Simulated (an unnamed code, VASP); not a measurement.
**Mn2Al2Cu in VASP and in the unnamed code**

```xyz
5
Lattice="-1.3686 1.3686 8.5189 1.3686 -1.3686 8.5189 1.3686 1.3686 -8.5189" Properties=species:S:1:pos:R:3 pbc="T T T"
Cu    0.0000    0.0000   16.8810
Mn    0.0000    0.0000    6.6092
Mn    0.0000    0.0000   13.8577
Al    0.0000    0.0000    3.7066
Al    0.0000    0.0000   10.0592
```

Alike in both runs: task single point; functional PBEsol; k mesh 11 × 11 × 11; occupations fermi-dirac, width 0.05 eV; collinear spin; fixed moment 4.3 μB.

```csv
,VASP,unnamed code
version,VASP 6.6.1,unnamed code
potentials or method,"VASP PAW PBE potentials, release 64 (Cu, Mn_pv, Al)",unnamed-code PAW
plane-wave cutoff (eV),520,420
valence electrons in the cell,43,55
```

```csv
,VASP,unnamed code,unnamed code less VASP
pressure (GPa),5.6,5.3,-0.27
"traceless stress, the component that is largest in VASP (GPa)",-2.99,-2.92,+0.072
rms of the force components (eV/Å),0.376,0.373,-0.0023
net moment per atom (μB),0.86,0.86,0.000
size of the moment on the site where the two differ most (μB),2.58,2.45,-0.133
```

VASP's potentials were made for PBE, not for PBEsol. Site moments also hang on the region over which each program counts them. Atom by atom the forces differ by 0.009 eV/Å (rms over components). With one functional, cell and mesh, what is left measures potentials, basis and numerics. VASP's potentials hold 43 valence electrons a cell and the unnamed code's 55, so a difference there can come from the potentials and not from the codes.

Cost of the runs:

|  | VASP | unnamed code |
| --- | --- | --- |
| wall time | not given | 73 s |
| run on | 1 core | 2 threads |
| processor | virtual AMD Turin | Arm Neoverse V2 |
| launch command | `mpirun -np 1 vasp_std > vasp.out` | `dft run input.yaml --threads 2 --pin off --max-ram 5632MiB --backend cpu --events-out ev --progress --plain --runs-dir out` |

Each time is that of a single run on a host shared with other jobs, which can slow it. A time includes anything else that the run computed. The unnamed code was a development build. These times show the scale of the cost.
